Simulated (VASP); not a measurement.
# GaN (Fm-3m) in VASP: notebook

Aim: see how the results for GaN move with the level of theory and the settings. Levels: r2SCAN, HSE06. Tasks: single point.

All numbers are computed with VASP 6.6.1; they aren't measurements. Logs are shortened: lines on timing, memory, paths and dates and some standing lists are left out, and cuts for length are marked.

### Step 1. The cell of the first run

Symmetry: Fm-3m, No. 225, cubic system. The conventional cell has a = 4.175 Å, b = 4.175 Å, c = 4.175 Å, α = 90.00°, β = 90.00°, γ = 90.00°. Ga (site symmetry m-3m) has 6 N at 2.09 Å within 2.8 Å. N (site symmetry m-3m) has 6 Ga at 2.09 Å within 2.8 Å.

### Step 2. Single point, r2SCAN (strain -1.0%)

The input, POSCAR:

```
GaN
1.0
    0.0000000000      2.0874300820      2.0874300820
    2.0874300820      0.0000000000      2.0874300820
    2.0874300820      2.0874300820      0.0000000000
Ga N
1 1
Direct
    0.0000000000      0.0000000000      0.0000000000
    0.5000000000      0.5000000000      0.5000000000
```

The input, INCAR.step1:

```
SYSTEM = GaN
PREC     = Accurate       ! precision mode
ENCUT    = 1460           ! plane-wave cutoff, eV
ISMEAR   = 0              ! smearing method
SIGMA    = 0.01           ! smearing width, eV
LREAL    = .FALSE.        ! projectors in reciprocal space
LASPH    = .TRUE.         ! aspherical terms in the spheres
NELM     = 120            ! most SCF steps
NBANDS   = 16             ! bands
GGA      = PE             ! functional
ALGO     = Normal         ! electronic algorithm
EDIFF    = 1E-5           ! SCF threshold, eV
LWAVE    = .TRUE.         ! write WAVECAR
LCHARG   = .FALSE.        ! write CHGCAR
GGA_COMPAT= .FALSE.
```

The input, INCAR.step2:

```
SYSTEM = GaN
PREC     = Accurate       ! precision mode
ENCUT    = 1460           ! plane-wave cutoff, eV
EDIFF    = 1E-6           ! SCF threshold, eV
ISMEAR   = 0              ! smearing method
SIGMA    = 0.01           ! smearing width, eV
LREAL    = .FALSE.        ! projectors in reciprocal space
LASPH    = .TRUE.         ! aspherical terms in the spheres
NELM     = 120            ! most SCF steps
ALGO     = Normal         ! electronic algorithm
ISIF     = 2              ! what is computed and relaxed
LWAVE    = .FALSE.        ! write WAVECAR
LCHARG   = .FALSE.        ! write CHGCAR
METAGGA  = R2SCAN         ! meta-GGA
LMIXTAU  = .TRUE.       
NBANDS   = 16             ! bands
ISTART   = 1            
GGA_COMPAT= .FALSE.
```

The input, KPOINTS:

```
Automatic mesh
0
G
  10 10 10
  0 0 0
```

Potentials or basis: VASP PAW PBE potentials, release 64 (Ga_d, N_h).

Command:

```bash
> cat potpaw_PBE.64/Ga_d/POTCAR potpaw_PBE.64/N_h/POTCAR > POTCAR
> cp INCAR.step1 INCAR
> mpirun -np 1 vasp_std > vasp.out
> cp INCAR.step2 INCAR
> mpirun -np 1 vasp_std > vasp.out
```

OUTCAR:

```text
SYSTEM = GaN
   PREC = Accurate
   ENCUT = 1460
   EDIFF = 1E-6
   ISMEAR = 0
   LREAL = .FALSE.
   LASPH = .TRUE.
   NELM = 120
   ISIF = 2
   METAGGA = R2SCAN
   ISTART = 1

 ion  position               nearest neighbor table
   1  0.000  0.000  0.000-   2 2.09   2 2.09   2 2.09   2 2.09   2 2.09   2 2.09
   2  0.500  0.500  0.500-   1 2.09   1 2.09   1 2.09   1 2.09   1 2.09   1 2.09

  LATTYP: Found a face centered cubic cell.
 ALAT       =     4.1748601640

  Lattice vectors:

 A1 = (   0.0000000000,   2.0874300820,   2.0874300820)
 A2 = (   2.0874300820,   0.0000000000,   2.0874300820)
 A3 = (   2.0874300820,   2.0874300820,   0.0000000000)

Analysis of symmetry for initial positions (statically):
=====================================================================
 Subroutine PRICEL returns:
 Original cell was already a primitive cell.

 Routine SETGRP: Setting up the symmetry group for a
 face centered cubic supercell.

 Subroutine GETGRP returns: Found 48 space group operations
 (whereof 48 operations were pure point group operations)
 out of a pool of 48 trial point group operations.

The static configuration has the point symmetry O_h .

Analysis of symmetry for dynamics (positions and initial velocities):
=====================================================================
 Subroutine PRICEL returns:
 Original cell was already a primitive cell.

 Routine SETGRP: Setting up the symmetry group for a
 face centered cubic supercell.

 Subroutine GETGRP returns: Found 48 space group operations
 (whereof 48 operations were pure point group operations)
 out of a pool of 48 trial point group operations.

The dynamic configuration has the point symmetry O_h .

 Subroutine INISYM returns: Found 48 space group operations
 (whereof 48 operations are pure point group operations),
 and found     1 'primitive' translations

----------------------------------------------------------------------------------------

                                     Primitive cell

  volume of cell :      18.1914

  direct lattice vectors                    reciprocal lattice vectors
     0.000000000  2.087430082  2.087430082    -0.239528981  0.239528981  0.239528981
     2.087430082  0.000000000  2.087430082     0.239528981 -0.239528981  0.239528981
     2.087430082  2.087430082  0.000000000     0.239528981  0.239528981 -0.239528981

  length of vectors
     2.952071932  2.952071932  2.952071932     0.414876365  0.414876365  0.414876365

  position of ions in fractional coordinates (direct lattice)
     0.000000000  0.000000000  0.000000000
     0.500000000  0.500000000  0.500000000

  ion indices of the primitive-cell ions
   primitive index   ion index
                 1           1
                 2           2

----------------------------------------------------------------------------------------

 KPOINTS: Automatic mesh

Automatic generation of k-mesh.
 Grid dimensions read from file:
 generate k-points for:   10   10   10

 Generating k-lattice:

  Cartesian coordinates                     Fractional coordinates (reciprocal lattice)
    -0.023952898  0.023952898  0.023952898     0.100000000  0.000000000  0.000000000
     0.023952898 -0.023952898  0.023952898     0.000000000  0.100000000  0.000000000
     0.023952898  0.023952898 -0.023952898     0.000000000  0.000000000  0.100000000

  Length of vectors
     0.041487636  0.041487636  0.041487636

  Shift w.r.t. Gamma in fractional coordinates (k-lattice)
     0.000000000  0.000000000  0.000000000

 Subroutine IBZKPT returns following result:
 ===========================================

 Found     47 irreducible k-points:

 Following reciprocal coordinates:
            Coordinates               Weight
  0.000000  0.000000  0.000000      1.000000
  0.100000  0.000000  0.000000      8.000000
  0.200000  0.000000  0.000000      8.000000
  0.300000  0.000000  0.000000      8.000000
  0.400000  0.000000  0.000000      8.000000
  0.500000  0.000000  0.000000      4.000000
[... 16 lines left out ...]
  0.300000  0.300000  0.000000      6.000000
  0.400000  0.300000  0.000000     24.000000
 [... further k-points ...]
   k-points           NKPTS =     47   k-points in BZ     NKDIM =     47   number of bands    NBANDS=     16
   number of dos      NEDOS =    301   number of ions     NIONS =      2
   total plane-waves  NPLWV =  64000
   dimension x,y,z NGX =    40 NGY =   40 NGZ =   40
   dimension x,y,z NGXF=    80 NGYF=   80 NGZF=   80
   ions per type =               1   1
   NGX,Y,Z   is equivalent  to a cutoff of  22.53, 22.53, 22.53 a.u.
   NGXF,Y,Z  is equivalent  to a cutoff of  45.05, 45.05, 45.05 a.u.
 SYSTEM =  GaN
   PREC   = accura    normal or accurate (medium, high low for compatibility)
   ISTART =      1    job   : 0-new  1-cont  2-samecut
   ICHARG =      0    charge: 1-file 2-atom 10-const
   ISPIN  =      1    spin polarized calculation?
   LNONCOLLINEAR =      F non collinear calculations
   LSORBIT =      F    spin-orbit coupling
   LASPH  =      T    aspherical Exc in radial PAW
   ENCUT  = 1460.0 eV 107.31 Ry   10.36 a.u.   9.20  9.20  9.20*2*pi/ulx,y,z
   NELM   =    120;   NELMIN=  2; NELMDL=  0     # of ELM steps
   EDIFF  = 0.1E-05   stopping-criterion for ELM
   LREAL  =      F    real-space projection
   EDIFFG = 0.1E-04   stopping-criterion for IOM
   NSW    =      0    number of steps for IOM
   IBRION =     -1    ionic relax: 0-MD 1-quasi-New 2-CG
   NFREE  =      0    steps in history (QN), initial steepest desc. (CG)
   ISIF   =      2    stress and relaxation
   ISYM   =      2    0-nonsym 1-usesym 2-fastsym
   POTIM  = 0.5000    time-step for ionic-motion
   TEBEG  =    0.0;   TEEND  =   0.0 temperature during run
   PSTRESS=    0.0 pullay stress
   NELECT =      18.0000    total number of electrons
   NUPDOWN=      -1.0000    fix difference up-down
   EMIN   =  10.00;   EMAX   =-10.00  energy-range for DOS
   EFERMI =   0.00;   METHOD = LEGACY
   ISMEAR =     0;   SIGMA  =   0.01  broadening in eV -4-tet -1-fermi 0-gaus
   EFERMI_NEDOS =   21; number of points for ismear=-14 and -15
   IALGO  =     38    algorithm
   IMIX   =      4    mixing-type and parameters
     AMIX     =   0.40;   BMIX     =  1.00
     AMIX_MAG =   1.60;   BMIX_MAG =  1.00
  volume/ion in A,a.u.               =       9.10        61.38
  Fermi-wavevector in a.u.,A,eV,Ry     =   1.631337  3.082780 36.208653  2.661261
  Thomas-Fermi vector in A             =   2.723490
   LORBIT       =      0    0 simple, 1 ext, 2 COOP (PROOUT), +10 PAW based schemes
   METAGGA = R2SCAN    functional components
   LHFCALC =     F    Hartree Fock is set to
   AEXX    =    0.0000 exact exchange contribution
   IVDW    =     0    specifies the selected vdW correction
   LEPSILON=     F    determine dielectric tensor
   LRPA    =     F    only Hartree local field effects (RPA)
 non-spin polarized calculation
 Gauss-broadening in eV      SIGMA  =   0.01
  energy-cutoff  :     1460.00
  volume of cell :       18.19
 maximum number of plane-waves:      2332
 NGX is ok and might be reduce to    40

 number of electron      18.0000001 magnetization

 Free energy of the ion-electron system (eV)
  ---------------------------------------------------
  ext. energy  EPLUGINS =         0.00000000
  ---------------------------------------------------
  free energy    TOTEN  =       -20.96191950 eV

  energy without entropy =      -20.96191950  energy(sigma->0) =      -20.96191950

 E-fermi :   8.5632     XC(G=0): -14.4052

 val. band max:        8.4727134678   @ k =  -0.2000   0.2000   0.0000
 cond. band min:       9.8602207109   @ k =   0.5000   0.5000   0.0000
 fundamental gap:      1.3875072431
 Fermi energy:         8.5631867039

 k-point     1 :       0.0000    0.0000    0.0000
  band No.  band energies     occupation
      1      -9.9455      2.00000
      2      -5.8658      2.00000
      3      -5.8658      2.00000
      4      -5.8658      2.00000
      5      -5.7899      2.00000
      6      -5.7899      2.00000
[... 8 lines left out ...]
     15      25.9945      0.00000
     16      25.9945      0.00000

 k-point     2 :       0.1000    0.0000    0.0000
  band No.  band energies     occupation
      1      -9.7419      2.00000
      2      -5.8749      2.00000
      3      -5.8582      2.00000
      4      -5.8582      2.00000
      5      -5.8032      2.00000
      6      -5.8032      2.00000
[... 8 lines left out ...]
     15      25.7367      0.00000
     16      25.7660      0.00000

 k-point     3 :       0.2000    0.0000    0.0000
  band No.  band energies     occupation
      1      -9.1525      2.00000
      2      -5.9052      2.00000
      3      -5.9052      2.00000
      4      -5.9004      2.00000
      5      -5.7704      2.00000
      6      -5.7704      2.00000
[... 8 lines left out ...]
     15      26.7021      0.00000
     16      26.7021      0.00000

 k-point     4 :       0.3000    0.0000    0.0000
  band No.  band energies     occupation
      1      -8.2580      2.00000
      2      -5.9884      2.00000
      3      -5.9884      2.00000
      4      -5.9413      2.00000
      5      -5.7031      2.00000
      6      -5.7031      2.00000
[... 8 lines left out ...]
     15      28.6179      0.00000
     16      28.6180      0.00000

 k-point     5 :       0.4000    0.0000    0.0000
  band No.  band energies     occupation
      1      -7.2691      2.00000
      2      -6.0565      2.00000
      3      -6.0565      2.00000
      4      -6.0130      2.00000
      5      -5.6463      2.00000
      6      -5.6463      2.00000
[... 8 lines left out ...]
     15      31.1714      0.00000
     16      31.1714      0.00000

 k-point     6 :       0.5000    0.0000    0.0000
  band No.  band energies     occupation
      1      -6.7196      2.00000
      2      -6.1108      2.00000
      3      -6.0825      2.00000
      4      -6.0825      2.00000
      5      -5.6243      2.00000
      6      -5.6243      2.00000
[... 8 lines left out ...]
     15      33.4670      0.00000
     16      33.4670      0.00000
[... 267 lines left out ...]
 k-point    21 :      -0.3000    0.2000    0.0000
  band No.  band energies     occupation
      1      -7.5589      2.00000
      2      -6.0090      2.00000
      3      -5.9938      2.00000
      4      -5.8725      2.00000
      5      -5.6917      2.00000
      6      -5.1765      2.00000
[... 8 lines left out ...]
     15      29.8087      0.00000
     16      31.0689      0.00000

 k-point    22 :      -0.2000    0.2000    0.0000
  band No.  band energies     occupation
      1      -8.1165      2.00000
      2      -5.9890      2.00000
      3      -5.9757      2.00000
      4      -5.9092      2.00000
      5      -5.7491      2.00000
      6      -5.5020      2.00000
[... 8 lines left out ...]
     15      29.0380      0.00000
     16      31.0945      0.00000

 k-point    23 :       0.3000    0.3000    0.0000
  band No.  band energies     occupation
      1      -8.3144      2.00000
      2      -5.9928      2.00000
      3      -5.7113      2.00000
      4      -5.6851      2.00000
      5      -5.6851      2.00000
      6      -5.4023      2.00000
[... 8 lines left out ...]
     15      33.8586      0.00000
     16      35.9932      0.00000

 k-point    24 :       0.4000    0.3000    0.0000
  band No.  band energies     occupation
      1      -8.0804      2.00000
      2      -6.0084      2.00000
      3      -5.7462      2.00000
      4      -5.6735      2.00000
      5      -5.6176      2.00000
      6      -4.7728      2.00000
[... 8 lines left out ...]
     15      34.8071      0.00000
     16      36.5572      0.00000

 [... further k-points ...]

------------------------ aborting loop because EDIFF is reached ----------------------------------------

  FORCE on cell =-STRESS in cart. coord.  units (eV):
  Direction    XX          YY          ZZ          XY          YZ          ZX
  --------------------------------------------------------------------------------------
  -------------------------------------------------------------------------------------
  Total        1.0295258      1.0295258      1.0295258     -0.0000000     -0.0000000      0.0000000
  in kB       90.6738436     90.6738436     90.6738436     -0.0000000     -0.0000000      0.0000000
  external PRESSURE =      90.6738436 kB  Pullay stress =       0.0000000 kB

 VOLUME and BASIS-vectors are now :
 -----------------------------------------------------------------------------
  energy-cutoff  :     1460.00
  volume of cell :       18.19
      direct lattice vectors                 reciprocal lattice vectors
     0.000000000  2.087430082  2.087430082    -0.239528981  0.239528981  0.239528981
     2.087430082  0.000000000  2.087430082     0.239528981 -0.239528981  0.239528981
     2.087430082  2.087430082  0.000000000     0.239528981  0.239528981 -0.239528981

 POSITION                                       TOTAL-FORCE (eV/Angst)
 -----------------------------------------------------------------------------------
      0.00000      0.00000      0.00000        -0.000000     -0.000000      0.000000
      2.08743      2.08743      2.08743         0.000000      0.000000      0.000000
 -----------------------------------------------------------------------------------
    total drift:                                0.000000     -0.000000     -0.000000

  FREE ENERGIE OF THE ION-ELECTRON SYSTEM (eV)
  ---------------------------------------------------
  free  energy   TOTEN  =       -20.9619194975 eV

  energy  without entropy=      -20.9619194975  energy(sigma->0) =      -20.96191950
```

Run time: 3.6 min. Hardware: 1 thread of Intel Xeon Platinum 8259CL at 2.50GHz (Skylake/Cascade Lake), shared host; peak memory 0.31 GiB.

What came out:

```yaml
Free_energy: -20.9619 eV
Pressure: 9.1 GPa
Band_gap_on_the_k_mesh: 1.39 eV (least direct gap 3.81 eV)
```

Levels at points of the mesh, in eV from the valence-band top:
```tsv
k point	band 7	band 8	band 9	band 10	band 11	band 12
(0.00, 0.00, 0.00)	-0.54	-0.54	-0.54	3.27	15.71	15.71
(0.50, 0.00, 0.00)	-8.52	-0.15	-0.15	5.57	10.07	10.07
(0.50, 0.50, 0.00)	-7.49	-3.23	-3.23	1.39	8.58	13.48
```

Caveat: the cell differs from its parent crystal (strain -1.0%); the cell stands under pressure; the structure was generated, so it needn't be the stable form of GaN; the PAW data sets were made with another functional, which shifts forces and pressure a little.

### Step 3. Single point, HSE06 (strain +3.0%)

The input, POSCAR:

```
GaN
1.0
    0.0000000000      2.1717706913      2.1717706913
    2.1717706913      0.0000000000      2.1717706913
    2.1717706913      2.1717706913      0.0000000000
Ga N
1 1
Direct
    0.0000000000      0.0000000000      0.0000000000
    0.5000000000      0.5000000000      0.5000000000
```

The input, INCAR.step1:

```
SYSTEM = GaN
PREC = Accurate ; ENCUT = 520
EDIFF = 1E-5 ; ISMEAR = -1
SIGMA = 0.02 ; LREAL = .FALSE.
LASPH = .TRUE. ; NELM = 100
ALGO = Normal ; ISIF = 2
LWAVE = .TRUE. ; LCHARG = .FALSE.
NBANDS = 16 ; GGA = PE
KPAR = 4
```

The input, INCAR.step2:

```
SYSTEM = GaN
PREC = Accurate ; ENCUT = 520
EDIFF = 1E-6 ; ISMEAR = -1
SIGMA = 0.02 ; LREAL = .FALSE.
LASPH = .TRUE. ; NELM = 100
ALGO = Normal ; ISIF = 2
LWAVE = .FALSE. ; LCHARG = .FALSE.
GGA = PE ; LHFCALC = .TRUE.
HFSCREEN = 0.2079 ; PRECFOCK = Normal
NBANDS = 16 ; ISTART = 1
KPAR = 4
```

The input, KPOINTS:

```
regular mesh
0
G
  8 8 8
  0 0 0
```

Potentials or basis: VASP PAW PBE potentials, release 64 (Ga_d, N).

Command:

```bash
> cat potpaw_PBE.64/Ga_d/POTCAR potpaw_PBE.64/N/POTCAR > POTCAR
> cp INCAR.step1 INCAR
> mpirun -np 4 vasp_std > vasp.out
> cp INCAR.step2 INCAR
> mpirun -np 4 vasp_std > vasp.out
```

It took 63 min on 4 MPI ranks of Oxide Virtual Turin-like, shared host; peak memory 0.22 GiB.

The run converged. Its results:

```
Free energy            : -13.6795 eV
Pressure               : -18.3 GPa
Band gap on the k mesh : 1.28 eV (least direct gap 2.94 eV)
```

Levels at points of the mesh, in eV from the valence-band top:
```
           k point  band 6  band 7  band 8  band 9  band 10  band 11  band 12  band 13
(0.00, 0.00, 0.00)  -16.32   -0.41   -0.41   -0.41     2.53    15.62    15.62    15.62
(0.50, 0.00, 0.00)  -15.18   -8.44   -0.19   -0.19     5.55    10.10    10.10    10.38
(0.50, 0.50, 0.00)  -12.78   -7.06   -2.95   -2.95     1.28     8.82    13.11    15.55
```

Caveat: the cell differs from its parent crystal (strain +3.0%); the cell stands under tension; the structure was generated, so it needn't be the stable form of GaN; the PAW data sets were made with another functional, which shifts forces and pressure a little. A k mesh can miss the band edges.
